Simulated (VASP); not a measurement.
Runs of VASP 6.6.1 on Zn. The structure is that of space group P6/mmm (No. 191), or close to it. The cells are those of the table. This isn't the form of Zn at room conditions, which is hcp.

```csv
cell,gap on the mesh (eV),pressure (GPa)
"a = 4.409, b = 4.409, c = 2.689 Å, angles 90.0, 90.0, 120.0°, 3 atoms",none,(a)
"a = 4.170, b = 4.170, c = 2.544 Å, angles 90.0, 90.0, 120.0°, 3 atoms",none,15.0
"a = 4.352, b = 4.352, c = 2.654 Å, angles 90.0, 90.0, 120.0°, 3 atoms",none,(b)
"a = 4.293, b = 4.293, c = 2.618 Å, angles 90.0, 90.0, 120.0°, 3 atoms",none,4.1
"a = 4.232, b = 4.232, c = 2.582 Å, angles 90.0, 90.0, 120.0°, 3 atoms",none,8.9
```

Alike in all rows: task single point; level PBEsol; potentials or basis VASP PAW PBE potentials, release 64 (Zn); no spin polarisation; k mesh 10 × 10 × 13; cutoff (eV) 520; smearing fermi-dirac 0.1 eV.

Question: Estimate the missing entries.

Answer: (a) -2.4; (b) 0.3.

Caveats: the PAW data sets were made with another functional, which shifts forces and pressure a little; the cell stands under pressure (at least some runs).

A gap of «none» marks levels without a gap at the run's occupations.

Time and hardware: 5 timed runs behind this (PBEsol single point; inputs of 3 atoms) needed 47 to 68 s of wall time each (median 52 s), on one MPI rank of Intel Xeon 8481C. Launch command: `mpirun -np 1 vasp_std > vasp.out`. The hosts were shared, so the times are rough.
